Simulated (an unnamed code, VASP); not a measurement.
Given: the input of a run of VASP 6.6.1 on SnO2.

The input INCAR:

```
SYSTEM = SnO2
ALGO = Normal
EDIFF = 1E-6
EDIFFG = -0.01
ENCUT = 600
GGA = RP
IBRION = 2
ISIF = 3
ISMEAR = -1
LASPH = .True.
LCHARG = .False.
LREAL = .False.
LWAVE = .False.
NELM = 80
NSW = 60
PREC = Accurate
SIGMA = 0.05
```

KPOINTS

```
k-points
0
Gamma
  10 10 10
  0 0 0
```

File POSCAR:

```
SnO2
1.0
    1.6170930752      0.9336291223      4.8005925840
   -1.6170930752      0.9336291223      4.8005925840
    0.0000000000     -1.8672582446      4.8005925840
Sn O
1 2
Direct
    0.5000000000      0.5000000000      0.5000000000
    0.7628300000      0.7628300000      0.7628300000
    0.2371700000      0.2371700000      0.2371700000
```

Potentials or basis: VASP PAW PBE potentials, release 64 (Sn_d, O).

The run is started by

```console
$ cat potpaw_PBE.64/Sn_d/POTCAR potpaw_PBE.64/O/POTCAR > POTCAR
$ mpirun -np 1 vasp_std > vasp.out
```

Q: Translate it to the unnamed code. Potentials there: unnamed-code PAW.

A: As run (the cutoff follows the program's own potentials):

input.yaml

```yaml
crystal:
  lattice:
    - [1.6170930752, 0.9336291223, 4.800592584]
    - [-1.6170930752, 0.9336291223, 4.800592584]
    - [0.0, -1.8672582446, 4.800592584]
  atoms:
    - { symbol: Sn, position: [0.5, 0.5, 0.5] }
    - { symbol: O, position: [0.76283, 0.76283, 0.76283] }
    - { symbol: O, position: [0.23717, 0.23717, 0.23717] }
hamiltonian:
  xc: rpbe
  pseudopotentials: { kind: paw }
kpoints:
  mp_grid: { grid: [10, 10, 10] }
scf:
  occupations: { method: fermi_dirac, width: 0.05 }
output:
  forces: true
  stress: true
  eigenvalues: true
relax:
  f_tol: 0.01
  max_steps: 40
  cell: { stress_tol: 0.05 }
```

Potentials or basis: unnamed-code PAW.

Run with:

```console
$ dft run input.yaml --threads 2 --pin off --max-ram 5632MiB --backend cpu --events-out ev --progress --plain --runs-dir out
```

Both were run:

|  | VASP | unnamed code | unnamed code less VASP |
| --- | --- | --- | --- |
| gap on the k mesh at the Fermi level, each at its own relaxed structure (eV) | 2.17 | 2.30 | +0.135 |
| relaxed volume (Å³/atom) | 16.57 | 17.43 | +0.853 |
| relaxed length of the cell vector where the two differ most in proportion (Å) | 5.735 | 6.017 | +0.2819 |

VASP's potentials were made for PBE, not for RPBE. One of these differences is far larger than is usual between the two programs; its cause wasn't traced.

Noted on the unnamed code's run: the volume moved by over 15 %; the plane-wave basis is chosen anew once the cell has moved, so the energies of steps on either side of that aren't comparable.

Time and hardware:

- unnamed code: 66 s of wall time on 2 threads of an Arm Neoverse V2, started by `dft run input.yaml --threads 2 --pin off --max-ram 5632MiB --backend cpu --events-out ev --progress --plain --runs-dir out`.

Each time is that of a single run on a shared host, so it is rough. The unnamed code's time covers its whole relaxation, of 27 steps. The unnamed code was a development build.
